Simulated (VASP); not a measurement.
# Sc2InN3 (P6/mmm) in VASP: single point with revPBE

Aim: the single point of Sc2InN3 with revPBE.

Program: VASP 6.6.1. These are calculated values, not measurements. Logs are shortened: lines on timing, memory, paths and dates and some standing lists are left out, and cuts for length are marked.

## (1) The cell of the first run

The structure is hexagonal, space group P6/mmm (No. 191). Conventional cell: a = 8.034 Å, b = 8.034 Å, c = 3.843 Å, α = 90.00°, β = 90.00°, γ = 120.00°. Within 2.5 Å of Sc (site symmetry -6m2) lie 2 N at 1.92 Å. Within 2.5 Å of In (site symmetry 6/mmm) lie 2 N at 1.92 Å. N (site symmetry -6m2) has 2 Sc at 1.92 Å within 2.5 Å. Within 2.5 Å of N (site symmetry 6/mmm) lie 2 In at 1.92 Å.

## (2) Single point, revPBE

File INCAR:

```
  ALGO = Normal
  EDIFF = 1E-6
  ENCUT = 600
  GGA = RE
  GGA_COMPAT = F
  ISIF = 2
  ISMEAR = 1
  LASPH = T
  LCHARG = T
  LELF = T
  LREAL = F
  LVHAR = T
  LWAVE = F
  NBANDS = 34
  NELM = 120
  PREC = Accurate
  SIGMA = 0.1
```

File KPOINTS:

```
k-points
0
Gamma
  6 6 10
```

File POSCAR:

```
Sc2InN3
1.0
    8.0335311709      0.0000000000      0.0000000000
   -4.0167655854      6.9572420761      0.0000000000
    0.0000000000      0.0000000000      3.8432650537
Sc In N
2 1 3
Direct
    0.3333333333      0.6666666667      0.5000000000
    0.6666666667      0.3333333333      0.5000000000
    0.0000000000      0.0000000000      0.5000000000
    0.3333333333      0.6666666667      0.0000000000
    0.6666666667      0.3333333333      0.0000000000
    0.0000000000      0.0000000000      0.0000000000
```

Potentials or basis: VASP PAW PBE potentials, release 64 (Sc_sv, In_d, N).

Run with:

```bash
$ cat potpaw_PBE.64/Sc_sv/POTCAR potpaw_PBE.64/In_d/POTCAR potpaw_PBE.64/N/POTCAR > POTCAR
$ mpirun -np 1 vasp_std > vasp.out
```

OUTCAR:

```text
EDIFF = 1E-6
   ENCUT = 600
   GGA = RE
   ISIF = 2
   ISMEAR = 1
   LASPH = T
   LREAL = F
   NELM = 120
   PREC = Accurate

 ion  position               nearest neighbor table
   1  0.333  0.667  0.500-   4 1.92   4 1.92
   2  0.667  0.333  0.500-   5 1.92   5 1.92
   3  0.000  0.000  0.500-   6 1.92   6 1.92
   4  0.333  0.667  0.000-   1 1.92   1 1.92
   5  0.667  0.333  0.000-   2 1.92   2 1.92
   6  0.000  0.000  0.000-   3 1.92   3 1.92

  LATTYP: Found a hexagonal cell.
 ALAT       =     8.0335311709
 C/A-ratio  =     0.4784029553

  Lattice vectors:

 A1 = (   8.0335311709,   0.0000000000,   0.0000000000)
 A2 = (  -4.0167655854,   6.9572420761,   0.0000000000)
 A3 = (   0.0000000000,   0.0000000000,   3.8432650537)

Analysis of symmetry for initial positions (statically):
=====================================================================
 Subroutine PRICEL returns:
 Original cell was already a primitive cell.

 Routine SETGRP: Setting up the symmetry group for a
 hexagonal supercell.

 Subroutine GETGRP returns: Found 24 space group operations
 (whereof 24 operations were pure point group operations)
 out of a pool of 24 trial point group operations.

The static configuration has the point symmetry D_6h.

Analysis of symmetry for dynamics (positions and initial velocities):
=====================================================================
 Subroutine PRICEL returns:
 Original cell was already a primitive cell.

 Routine SETGRP: Setting up the symmetry group for a
 hexagonal supercell.

 Subroutine GETGRP returns: Found 24 space group operations
 (whereof 24 operations were pure point group operations)
 out of a pool of 24 trial point group operations.

The dynamic configuration has the point symmetry D_6h.

 Subroutine INISYM returns: Found 24 space group operations
 (whereof 24 operations are pure point group operations),
 and found     1 'primitive' translations

----------------------------------------------------------------------------------------

                                     Primitive cell

  volume of cell :     214.8048

  direct lattice vectors                    reciprocal lattice vectors
     8.033531171  0.000000000  0.000000000     0.124478262  0.071867558  0.000000000
    -4.016765585  6.957242076  0.000000000     0.000000000  0.143735116  0.000000000
[... 95 lines left out ...]
   EDIFFG = 0.1E-04   stopping-criterion for IOM
   NSW    =      0    number of steps for IOM
   IBRION =     -1    ionic relax: 0-MD 1-quasi-New 2-CG
   NFREE  =      0    steps in history (QN), initial steepest desc. (CG)
   ISIF   =      2    stress and relaxation
   ISYM   =      2    0-nonsym 1-usesym 2-fastsym
   POTIM  = 0.5000    time-step for ionic-motion
   TEBEG  =    0.0;   TEEND  =   0.0 temperature during run
   PSTRESS=    0.0 pullay stress
   NELECT =      50.0000    total number of electrons
   NUPDOWN=      -1.0000    fix difference up-down
   EMIN   =  10.00;   EMAX   =-10.00  energy-range for DOS
   EFERMI =   0.00;   METHOD = LEGACY
   ISMEAR =     1;   SIGMA  =   0.10  broadening in eV -4-tet -1-fermi 0-gaus
   EFERMI_NEDOS =   21; number of points for ismear=-14 and -15
   IALGO  =     38    algorithm
   IMIX   =      4    mixing-type and parameters
     AMIX     =   0.40;   BMIX     =  1.00
     AMIX_MAG =   1.60;   BMIX_MAG =  1.00
  volume/ion in A,a.u.               =      35.80       241.60
  Fermi-wavevector in a.u.,A,eV,Ry     =   1.007048  1.903045 13.798291  1.014146
  Thomas-Fermi vector in A             =   2.139829
   LORBIT       =      0    0 simple, 1 ext, 2 COOP (PROOUT), +10 PAW based schemes
   GGA     = RE    functional components
   LHFCALC =     F    Hartree Fock is set to
   AEXX    =    0.0000 exact exchange contribution
   IVDW    =     0    specifies the selected vdW correction
   LEPSILON=     F    determine dielectric tensor
   LRPA    =     F    only Hartree local field effects (RPA)
 non-spin polarized calculation
 Methfessel and Paxton  Order N= 1 SIGMA  =   0.10
  energy-cutoff  :      600.00
  volume of cell :      214.80
 maximum number of plane-waves:      7197
   NGX = 33   NGY = 33   NGZ = 15

 number of electron      49.9999992 magnetization

 Free energy of the ion-electron system (eV)
  ---------------------------------------------------
  ext. energy  EPLUGINS =         0.00000000
  ---------------------------------------------------
  free energy    TOTEN  =       -33.72566495 eV

  energy without entropy =      -33.72498122  energy(sigma->0) =      -33.72543704

 E-fermi :   0.3675     XC(G=0):  -6.2688

 val. band max:        0.3536832323   @ k =   0.3333  -0.0000   0.1000
 cond. band min:       0.4970626599   @ k =   0.3333   0.1667   0.1000
 fundamental gap:      0.1433794276
 Fermi energy:         0.3674527440

 k-point     1 :       0.0000    0.0000    0.0000
  band No.  band energies     occupation
      1     -49.4373      2.00000
      2     -49.4372      2.00000
      3     -28.3111      2.00000
      4     -28.3111      2.00000
      5     -28.3089      2.00000
      6     -28.3089      2.00000
[... 877 lines left out ...]
     33       3.3756      0.00000
     34       4.0845      0.00000

 [... further k-points ...]

------------------------ aborting loop because EDIFF is reached ----------------------------------------

  FORCE on cell =-STRESS in cart. coord.  units (eV):
  Direction    XX          YY          ZZ          XY          YZ          ZX
  --------------------------------------------------------------------------------------
  -------------------------------------------------------------------------------------
  Total        0.5673839      0.5673839      2.8410018      0.0000000      0.0000000     -0.0000000
  in kB        4.2319807      4.2319807     21.1903516      0.0000000      0.0000000     -0.0000000
  external PRESSURE =       9.8847710 kB  Pullay stress =       0.0000000 kB

 VOLUME and BASIS-vectors are now :
 -----------------------------------------------------------------------------
  energy-cutoff  :      600.00
  volume of cell :      214.80
      direct lattice vectors                 reciprocal lattice vectors
     8.033531171  0.000000000  0.000000000     0.124478262  0.071867558  0.000000000
    -4.016765585  6.957242076  0.000000000     0.000000000  0.143735116  0.000000000
     0.000000000  0.000000000  3.843265054     0.000000000  0.000000000  0.260195429

 POSITION                                       TOTAL-FORCE (eV/Angst)
 -----------------------------------------------------------------------------------
     -0.00000      4.63816      1.92163        -0.000000      0.000000      0.000000
      4.01677      2.31908      1.92163         0.000000     -0.000000     -0.000000
      0.00000      0.00000      1.92163        -0.000000      0.000000     -0.000000
     -0.00000      4.63816      0.00000         0.000000      0.000000     -0.000000
      4.01677      2.31908      0.00000         0.000000      0.000000     -0.000000
      0.00000      0.00000      0.00000        -0.000000      0.000000     -0.000000
 -----------------------------------------------------------------------------------
    total drift:                                0.000000      0.000000      0.000000

  FREE ENERGIE OF THE ION-ELECTRON SYSTEM (eV)
  ---------------------------------------------------
  free  energy   TOTEN  =       -33.7256649464 eV

  energy  without entropy=      -33.7249812165  energy(sigma->0) =      -33.72543704
```

Run time: 8.9 min. Hardware: 1 thread of Intel Xeon 8481C, shared host; peak memory 0.59 GiB.

What came out:

* Free energy: -33.7257 eV
* Pressure: 1.0 GPa
* Band gap on the k mesh: zero (bands 25 and 26 overlap by 0.60 eV)

Caveat: the PAW data sets were made with another functional, which shifts forces and pressure a little; spin-orbit coupling is left out, which moves the levels of the heavy elements.

The gap in the log of VASP goes by the Fermi energy; the results here count the filled bands.